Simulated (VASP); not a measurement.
# Al in VASP: single point with PBE

Aim: the single point of Al with PBE.

All numbers are computed with VASP 6.6.1; they aren't measurements. Logs are shortened: lines on timing, memory, paths and dates and some standing lists are left out, and cuts for length are marked.

## 1. The cell of the first run

The cell holds a slab with vacuum, 13 atoms: a = 4.048 Å, b = 4.958 Å, c = 27.862 Å, α = 90.00°, β = 90.00°, γ = 114.09°.

## 2. Single point, PBE

INCAR

```
SYSTEM = Al
PREC = Accurate
ENCUT = 520
EDIFF = 1E-6
ISMEAR = 0
SIGMA = 0.1
LREAL = .FALSE.
LASPH = .TRUE.
NELM = 100
ALGO = Normal
ISIF = 2
LWAVE = .FALSE.
LCHARG = .TRUE.
LDIPOL = .TRUE.
IDIPOL = 3
DIPOL = 0.5 0.5 0.500
GGA = PE
LELF = .TRUE.
LVHAR = .TRUE.
LVACPOTAV = .TRUE.
ISYM = 0
NBANDS = 32
```

KPOINTS

```
Automatic mesh
0
G
  7 6 1
  0 0 0
```

POSCAR

```
Al
1.0
    4.0479600000      0.0000000000      0.0000000000
   -2.0239800000      4.5257568700      0.0000000000
    0.0000000000      0.0000000000     27.8618167620
Al
13
Direct
    0.7000000000      0.4000000000      0.3050770189
    0.4000000000      0.8000000000      0.3375641894
    0.1000000000      0.2000000000      0.3700513494
    0.8000000000      0.6000000000      0.4025385095
    0.5000000000      0.0000000000      0.4350256695
    0.2000000000      0.4000000000      0.4675128399
    0.8993856238      0.7982089405      0.5001017428
    0.6003778225      0.1990664427      0.5328123846
    0.2991796729      0.5978390958      0.5657534734
   -0.0047186825     -0.0119220011      0.5975377696
    0.6958609334      0.3917662499      0.6301918188
    0.3931689454      0.7877883673      0.6666273871
    0.0923027930      0.1862540734      0.6904839031
```

Potentials or basis: VASP PAW PBE potentials, release 64 (Al).

Launch:

```console
cat potpaw_PBE.64/Al/POTCAR > POTCAR
mpirun -np 1 vasp_std > vasp.out
```

OUTCAR:

```text
SYSTEM = Al
   PREC = Accurate
   ENCUT = 520
   EDIFF = 1E-6
   ISMEAR = 0
   LREAL = .FALSE.
   LASPH = .TRUE.
   NELM = 100
   ISIF = 2
   GGA = PE
   ISYM = 0

 ion  position               nearest neighbor table
   1  0.700  0.400  0.305-   4 2.86   2 2.86   2 2.86   2 2.86   3 2.86   3 2.86
   2  0.400  0.800  0.338-   5 2.86   4 2.86   4 2.86   3 2.86   3 2.86   3 2.86   1 2.86   1 2.86
                             1 2.86
   3  0.100  0.200  0.370-   5 2.86   5 2.86   2 2.86   2 2.86   4 2.86   4 2.86   2 2.86   4 2.86
                             6 2.86   1 2.86   1 2.86
   4  0.800  0.600  0.403-   2 2.86   2 2.86   5 2.86   5 2.86   3 2.86   3 2.86   5 2.86   3 2.86
                             1 2.86   6 2.86   6 2.86   7 2.86
   5  0.500  0.000  0.435-   2 2.86   3 2.86   3 2.86   4 2.86   4 2.86   4 2.86   6 2.86   6 2.86
                             6 2.86   7 2.87   7 2.87   8 2.87
   6  0.200  0.400  0.468-   7 2.86   7 2.86   3 2.86   5 2.86   5 2.86   5 2.86   4 2.86   4 2.86
                             8 2.87   7 2.87   8 2.87   9 2.88
   7  0.899  0.798  0.500-  10 2.85   6 2.86   6 2.86   8 2.86   4 2.86   8 2.87   5 2.87   5 2.87
                             8 2.87   6 2.87   9 2.87   9 2.87
   8  0.600  0.199  0.533-  11 2.85   7 2.86   9 2.86   9 2.86   7 2.87   6 2.87   7 2.87   5 2.87
                             9 2.87   6 2.87  10 2.87  10 2.88
   9  0.299  0.598  0.566-  10 2.83  10 2.83  11 2.86   8 2.86  11 2.86   8 2.86   8 2.87   7 2.87
                             7 2.87   6 2.88  10 2.90  12 2.94
  10  0.995  0.988  0.598-  13 2.74   9 2.83   9 2.83   7 2.85  11 2.85  11 2.87   8 2.87   8 2.88
                            11 2.88   9 2.90  12 2.93  12 2.94
  11  0.696  0.392  0.630-  13 2.79  13 2.79  10 2.85   8 2.85   9 2.86   9 2.86  10 2.87  10 2.88
                            12 2.89  12 2.89  12 2.92
  12  0.393  0.788  0.667-  13 2.79  13 2.79  13 2.80  11 2.89  11 2.89  11 2.92  10 2.93   9 2.94
                            10 2.94
  13  0.092  0.186  0.690-  10 2.74  11 2.79  12 2.79  12 2.79  11 2.79  12 2.80

IMPORTANT INFORMATION: All symmetrisations will be switched off!
NOSYMM: (Re-)initialisation of all symmetry stuff for point group C_1.

----------------------------------------------------------------------------------------

                                     Primitive cell

  volume of cell :     510.4308

  direct lattice vectors                    reciprocal lattice vectors
     4.047960000  0.000000000  0.000000000     0.247038014  0.110478758  0.000000000
    -2.023980000  4.525756870  0.000000000     0.000000000  0.220957517  0.000000000
     0.000000000  0.000000000 27.861816762     0.000000000  0.000000000  0.035891414

  length of vectors
     4.047960000  4.957718254 27.861816762     0.270616586  0.220957517  0.035891414

  position of ions in fractional coordinates (direct lattice)
     0.700000000  0.400000000  0.305077019
     0.400000000  0.800000000  0.337564189
     0.100000000  0.200000000  0.370051349
     0.800000000  0.600000000  0.402538509
     0.500000000  0.000000000  0.435025669
     0.200000000  0.400000000  0.467512840
     0.899385624  0.798208940  0.500101743
     0.600377823  0.199066443  0.532812385
     0.299179673  0.597839096  0.565753473
     0.995281318  0.988077999  0.597537770
     0.695860933  0.391766250  0.630191819
     0.393168945  0.787788367  0.666627387
     0.092302793  0.186254073  0.690483903

  ion indices of the primitive-cell ions
   primitive index   ion index
                 1           1
                 2           2
                 3           3
                 4           4
                 5           5
                 6           6
                 7           7
                 8           8
                 9           9
                10          10
                11          11
                12          12
                13          13

----------------------------------------------------------------------------------------

 KPOINTS: Automatic mesh

Automatic generation of k-mesh.
 Grid dimensions read from file:
 generate k-points for:    7    6    1

 Generating k-lattice:

  Cartesian coordinates                     Fractional coordinates (reciprocal lattice)
[... 28 lines left out ...]

 WARNING: IBZKPT: internal override: KBLOWUP is changed to .FALSE.
      ... skipping the blow-up phase ...

 Subroutine IBZKPT returns following result:
 ===========================================

 Found     22 irreducible k-points:

 Following reciprocal coordinates:
            Coordinates               Weight
  0.000000  0.000000  0.000000      1.000000
  0.142857  0.000000  0.000000      2.000000
  0.285714  0.000000  0.000000      2.000000
  0.428571  0.000000  0.000000      2.000000
  0.000000  0.166667  0.000000      2.000000
  0.142857  0.166667  0.000000      2.000000
[... 14 lines left out ...]
  0.285714  0.500000  0.000000      2.000000
  0.428571  0.500000  0.000000      2.000000
   k-points           NKPTS =     22   k-points in BZ     NKDIM =     22   number of bands    NBANDS=     32
   number of dos      NEDOS =    301   number of ions     NIONS =     13
   total plane-waves  NPLWV = 252000
   dimension x,y,z NGX =    30 NGY =   40 NGZ =  210
   dimension x,y,z NGXF=    60 NGYF=   80 NGZF=  420
   ions per type =              13
   NGX,Y,Z   is equivalent  to a cutoff of  12.32, 13.41, 12.53 a.u.
   NGXF,Y,Z  is equivalent  to a cutoff of  24.64, 26.83, 25.06 a.u.
 SYSTEM =  Al
   PREC   = accura    normal or accurate (medium, high low for compatibility)
   ISTART =      0    job   : 0-new  1-cont  2-samecut
   ICHARG =      2    charge: 1-file 2-atom 10-const
   ISPIN  =      1    spin polarized calculation?
   LNONCOLLINEAR =      F non collinear calculations
   LSORBIT =      F    spin-orbit coupling
   LASPH  =      T    aspherical Exc in radial PAW
   ENCUT  =  520.0 eV  38.22 Ry    6.18 a.u.   7.53  9.22 51.80*2*pi/ulx,y,z
   NELM   =    100;   NELMIN=  2; NELMDL= -5     # of ELM steps
   EDIFF  = 0.1E-05   stopping-criterion for ELM
   LREAL  =      F    real-space projection
   EDIFFG = 0.1E-04   stopping-criterion for IOM
   NSW    =      0    number of steps for IOM
   IBRION =     -1    ionic relax: 0-MD 1-quasi-New 2-CG
   NFREE  =      0    steps in history (QN), initial steepest desc. (CG)
   ISIF   =      2    stress and relaxation
   ISYM   =      0    0-nonsym 1-usesym 2-fastsym
   POTIM  = 0.5000    time-step for ionic-motion
   TEBEG  =    0.0;   TEEND  =   0.0 temperature during run
   PSTRESS=    0.0 pullay stress
   NELECT =      39.0000    total number of electrons
   NUPDOWN=      -1.0000    fix difference up-down
   EMIN   =  10.00;   EMAX   =-10.00  energy-range for DOS
   EFERMI =   0.00;   METHOD = LEGACY
   ISMEAR =     0;   SIGMA  =   0.10  broadening in eV -4-tet -1-fermi 0-gaus
   EFERMI_NEDOS =   21; number of points for ismear=-14 and -15
   IALGO  =     38    algorithm
   IMIX   =      4    mixing-type and parameters
     AMIX     =   0.40;   BMIX     =  1.00
     AMIX_MAG =   1.60;   BMIX_MAG =  1.00
  volume/ion in A,a.u.               =      39.26       264.97
  Fermi-wavevector in a.u.,A,eV,Ry     =   0.694679  1.312753  6.565882  0.482579
  Thomas-Fermi vector in A             =   1.777239
   LORBIT       =      0    0 simple, 1 ext, 2 COOP (PROOUT), +10 PAW based schemes
   GGA     = PE    functional components
   LHFCALC =     F    Hartree Fock is set to
   AEXX    =    0.0000 exact exchange contribution
   IVDW    =     0    specifies the selected vdW correction
   LEPSILON=     F    determine dielectric tensor
   LRPA    =     F    only Hartree local field effects (RPA)
 non-spin polarized calculation
 Gauss-broadening in eV      SIGMA  =   0.10
  energy-cutoff  :      520.00
  volume of cell :      510.43
 maximum number of plane-waves:     13805
 NGX is ok and might be reduce to    30

 dipolmoment           0.000000      0.000000     -0.013157 electrons x Angstroem

 number of electron      39.0000000 magnetization

 dipolmoment           0.000000      0.000000      0.000864 electrons x Angstroem

 Free energy of the ion-electron system (eV)
  ---------------------------------------------------
  ext. energy  EPLUGINS =         0.00000000
  ---------------------------------------------------
  free energy    TOTEN  =       -46.41075135 eV

  energy without entropy =      -46.38288850  energy(sigma->0) =      -46.39681992

 E-fermi :   0.9757     XC(G=0):  -5.0624

 val. band max:        0.9708998835   @ k =  -0.1429   0.1667   0.0000
 cond. band min:       0.9855864053   @ k =   0.4286   0.5000   0.0000
 fundamental gap:      0.0146865218
 Fermi energy:         0.9757473674

 k-point     1 :       0.0000    0.0000    0.0000
  band No.  band energies     occupation
      1      -9.8667      2.00000
      2      -9.1370      2.00000
      3      -7.9748      2.00000
      4      -6.4649      2.00000
      5      -4.6485      2.00000
      6      -2.8820      2.00000
[... 737 lines left out ...]
     30       3.9738      0.00000
     31       4.3851      0.00000
 [bands above 31 left out]

------------------------ aborting loop because EDIFF is reached ----------------------------------------

  FORCE on cell =-STRESS in cart. coord.  units (eV):
  Direction    XX          YY          ZZ          XY          YZ          ZX
  --------------------------------------------------------------------------------------
  -------------------------------------------------------------------------------------
  Total       -3.4663821     -3.3392403     -0.3520746      0.1340820     -0.2123073     -0.0135039
  in kB      -10.8805325    -10.4814506     -1.1051173      0.4208665     -0.6664056     -0.0423871
  external PRESSURE =      -7.4890335 kB  Pullay stress =       0.0000000 kB

 VOLUME and BASIS-vectors are now :
 -----------------------------------------------------------------------------
  energy-cutoff  :      520.00
  volume of cell :      510.43
      direct lattice vectors                 reciprocal lattice vectors
     4.047960000  0.000000000  0.000000000     0.247038014  0.110478758  0.000000000
    -2.023980000  4.525756870  0.000000000     0.000000000  0.220957517  0.000000000
     0.000000000  0.000000000 27.861816762     0.000000000  0.000000000  0.035891414

 POSITION                                       TOTAL-FORCE (eV/Angst)
 -----------------------------------------------------------------------------------
      2.02398      1.81030      8.50000         0.002615      0.029379      0.354549
      0.00000      3.62061      9.40515         0.005493      0.007711     -0.260038
      0.00000      0.90515     10.31030         0.005570      0.012484     -0.072218
      2.02398      2.71545     11.21545        -0.017219      0.026489     -0.073231
      2.02398      0.00000     12.12061         0.003098     -0.041933      0.037908
      0.00000      1.81030     13.02576        -0.000235     -0.031604      0.017189
      2.02512      3.61250     13.93374         0.000315      0.002359     -0.000771
      2.02740      0.90093     14.84512        -0.000615     -0.000940     -0.004393
      0.00105      2.70567     15.76292         0.000029     -0.003282     -0.003480
      2.02901      4.47180     16.64849         0.001172     -0.001236     -0.004467
      2.02389      1.77304     17.55829        -0.001167      0.000249     -0.003876
     -0.00294      3.56534     18.57345        -0.001461     -0.004319      0.001763
     -0.00334      0.84294     19.23814         0.002406      0.004642      0.011065
 -----------------------------------------------------------------------------------
    total drift:                                0.000020      0.000003      0.000037

  FREE ENERGIE OF THE ION-ELECTRON SYSTEM (eV)
  ---------------------------------------------------
  free  energy   TOTEN  =       -46.4107513481 eV

  energy  without entropy=      -46.3828884950  energy(sigma->0) =      -46.39681992

 vacuum level on the upper side and lower side of the slab         5.182         5.174
```

Wall time 13 min (1 thread of AMD EPYC 7R43 (Zen 3), shared host); peak memory 0.61 GiB.

Results:

* Free energy: -46.4108 eV
* Largest force: 0.356 eV/Å
* Band gap on the k mesh: zero (an odd number of electrons rules out a gap without spin polarisation)

Forces in eV/Å, atoms in the order of the input:
```
Al   0.003  0.029  0.355
Al   0.005  0.008 -0.260
Al   0.006  0.012 -0.072
Al  -0.017  0.026 -0.073
Al   0.003 -0.042  0.038
Al   0.000 -0.032  0.017
Al   0.000  0.002 -0.001
Al  -0.001 -0.001 -0.004
Al   0.000 -0.003 -0.003
Al   0.001 -0.001 -0.004
Al  -0.001  0.000 -0.004
Al  -0.001 -0.004  0.002
Al   0.002  0.005  0.011
```

Levels at points of the mesh, in eV from the Fermi level:
```
           k point  band 18  band 19  band 20  band 21  band 22  band 23
(0.00, 0.00, 0.00)    -0.40    -0.31     0.22     0.46     0.55     0.64
(0.00, 0.50, 0.00)    -0.30     0.33     0.50     0.79     1.69     2.14
```
